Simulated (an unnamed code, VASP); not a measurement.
## WS2 in VASP and in the unnamed code

```
CELL_PARAMETERS angstrom
1.57900 0.91164 6.16333
-1.57900 0.91164 6.16333
0.00000 -1.82327 6.16333
ATOMIC_POSITIONS crystal
W 0.00000 0.00000 0.00000
S 0.75030 0.75030 0.75030
S 0.58100 0.58100 0.58100
```

Alike in both runs: task electric field gradients; functional LDA; k mesh 13 × 13 × 13; occupations fermi-dirac, width 0.08 eV; no spin polarisation.

```csv
,VASP,unnamed code
version,VASP 6.6.1,unnamed code
potentials or method,"VASP PAW LDA potentials, release 64 (W_sv, S)","PAW with the unnamed code's default frozen-core files, scalar-relativistic"
plane-wave cutoff (eV),520,420
valence electrons in the cell,26,26
```

VASP gave:

| Property | Result |
| --- | --- |
| pressure (GPa) | -3.3 |
| traceless stress, the component that is largest in VASP (GPa) | 0.32 |
| rms of the force components (eV/Å) | 0.262 |
| size of Vzz on the site where it differs most (V/Å²) | 158.9 |

**Question.** Which values does the unnamed code return?

**Answer.** Pressure (GPa): -3.7; traceless stress, the component that is largest in VASP (GPa): 0.32; rms of the force components (eV/Å): 0.271; size of Vzz on the site where it differs most (V/Å²): 175.6.

LDA's correlation is that of Perdew and Zunger in VASP and of Perdew and Wang (1992) in the unnamed code. Atom by atom the forces differ by 0.022 eV/Å (rms over components).

Spin-orbit coupling is off throughout.

How long it took:

|  | VASP | unnamed code |
| --- | --- | --- |
| wall time | not given | 48 s |
| run on | 1 core | 1 thread |
| processor | Intel Xeon Platinum 8488C (Sapphire Rapids) | Intel Xeon Platinum 8488C (Sapphire Rapids) |
| launch command | `mpirun -np 1 vasp_std > vasp.out` | `dft run input.yaml --threads 1 --pin off --max-ram 6144MiB --backend cpu --events-out ev --progress --plain --runs-dir out` |

Each time is that of a single run on a host shared with other jobs, which can slow it. A time includes anything else that the run computed. The unnamed code was a development build.
